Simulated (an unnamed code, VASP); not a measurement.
**One calculation of ScAsSe4, two programs**

```xyz
6
Lattice="2.6938 -4.9773 0.0000 2.6938 4.9773 0.0000 0.0000 0.0000 4.9583" Properties=species:S:1:pos:R:3 pbc="T T T"
Sc    2.6938    0.0000    0.0000
As    0.0000    0.0000    2.4791
Se    2.6938    3.4434    0.0000
Se    2.6938   -3.4434    0.0000
Se    1.3469    2.4886    2.4791
Se    1.3469   -2.4886    2.4791
```

Change from the starting cell: species swapped into the NdCuNi4 type (Cmmm, No. 65).

Alike in both runs: functional PBE; k mesh 2 × 2 × 3; occupations gaussian, width 0.15 eV; no spin polarisation.

The unnamed code relaxed the structure, and its values are those at the end. VASP's run is a single point on that final structure, the one shown.

```csv
,VASP,unnamed code
version,VASP 6.6.1,unnamed code
potentials or method,"VASP PAW PBE potentials, release 64 (Sc_sv, As, Se)","scalar-relativistic, plane waves, PAW"
plane-wave cutoff (eV),500,420
valence electrons in the cell,40,90
```

VASP gave:

| Quantity | Value |
| --- | --- |
| gap on the k mesh at the Fermi level (eV) | none |
| pressure (GPa) | 0.6 |
| rms of the force components (eV/Å) | 0.016 |

Which values does the unnamed code return?

gap on the k mesh at the Fermi level (eV): none; pressure (GPa): 0.5; rms of the force components (eV/Å): 0.017.

A gap of «none» marks a metal or a gap that the smearing closes. The functional is the same, so the differences come from potentials, cutoffs and numerics. VASP's potentials hold 40 valence electrons a cell and the unnamed code's 90, so a difference there can come from the potentials and not from the codes.

The k mesh is coarse, so the values compare programs but aren't converged.

Time and hardware:

|  | unnamed code | VASP |
| --- | --- | --- |
| wall time | 11 s | not given |
| run on | 1 thread | 1 core |
| processor | Intel Xeon 6975P-C (Granite Rapids) | Intel Xeon 8259CL |
| launch command | `dft run input.yaml --threads 1 --pin off --max-ram 2560MiB --backend cpu --events-out ev --progress --plain --runs-dir out` | `mpirun -np 1 vasp_std > vasp.out` |

Each time is that of a single run on a shared host, so it is rough. The unnamed code's time covers its whole relaxation, of 5 steps. The unnamed code was a development build. These times show the scale of the cost.
